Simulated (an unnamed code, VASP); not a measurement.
**Two plane-wave programs on Sr3Si**

```
CELL_PARAMETERS angstrom
4.77409 0.00000 0.00000
0.00000 4.77409 0.00000
0.00000 0.00000 4.72502
ATOMIC_POSITIONS crystal
Sr 0.00000 0.50000 0.50000
Sr 0.50000 0.00000 0.50000
Sr 0.50000 0.50000 0.00000
Si 0.00000 0.00000 0.00000
```

Alike in both runs: task relaxation of cell and atoms; functional PBE; k mesh 4 × 4 × 4; occupations gaussian, width 0.1 eV; no spin polarisation.

|  | VASP | unnamed code |
| --- | --- | --- |
| version | VASP 6.6.1 | unnamed code |
| potentials or method | VASP PAW PBE potentials, release 64 (Sr_sv, Si), cutoff 600 eV | scalar-relativistic, plane waves, PAW |
| valence electrons in the cell | 34 | 34 |

```tsv
	VASP	unnamed code	unnamed code less VASP
gap on the k mesh at the Fermi level, each at its own relaxed structure (eV)	none	none	-
relaxed volume (Å³/atom)	35.04	34.76	-0.283
relaxed cell length with the largest relative difference (Å)	5.203	5.182	-0.0212
```

A gap of «none» marks a metal or a gap that the smearing closes.

Noted on VASP's run: the volume moved by over 15 %.

Cost of the runs:

- unnamed code: 12 s of wall time on 1 thread of an Arm Neoverse V2, started by `dft run input.yaml --threads 1 --pin off --max-ram 2560MiB --backend cpu --events-out ev --progress --plain --runs-dir out`.

Each time is that of a single run on a shared host, so it is rough. The unnamed code's time covers its whole relaxation, of 5 steps. The unnamed code was a development build.
